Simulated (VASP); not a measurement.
Crystal: Sr.

```
Sr
1.0
     0.00000    3.04235    3.04235
     3.04235    0.00000    3.04235
     3.04235    3.04235    0.00000
Sr
1
Direct
  0.00000 0.00000 0.00000
```

* Program: VASP 6.6.1
* Task: relaxation of cell and atoms
* Functional: PBEsol
* Potentials or basis: VASP PAW PBE potentials, release 64 (Sr_sv)
* Cutoff: 500 eV
* k mesh: 12 × 12 × 12
* Occupations: methfessel-paxton, width 0.05 eV
* Spin: no spin polarisation

At the start: pressure -1.0 GPa; volume 56.32 Å³/atom.

Where does the relaxation end?

Over 4 steps the energy falls by 14.6 meV/atom and the volume is 51.76 Å³/atom (-8.1 %); space group Fm-3m (No. 225, to 0.1 Å) before and after.

Step by step:
| step | energy change (eV) | largest force (eV/Å) | pressure (GPa) | volume (Å³) |
| --- | --- | --- | --- | --- |
| 1 | 0.0000 | 0.0000 | -0.95 | 56.32 |
| 2 | -0.0119 | 0.0000 | -0.45 | 53.64 |
| 3 | -0.0146 | 0.0000 | -0.04 | 51.94 |
| 4 | -0.0146 | 0.0000 | 0.00 | 51.76 |

Final structure:
```
CELL_PARAMETERS angstrom
0.00000 2.95785 2.95785
2.95785 0.00000 2.95785
2.95785 2.95785 0.00000
ATOMIC_POSITIONS crystal
Sr 0.00000 0.00000 0.00000
```

Caveat: the PAW data sets were made with another functional, which shifts forces and pressure a little.

Timing: the PBEsol cell relaxation behind this took 72 s of wall time on one MPI rank of Intel Xeon (Emerald Rapids). Command: `mpirun -np 1 vasp_std > vasp.out`. The host was shared with other jobs, which can slow a run.
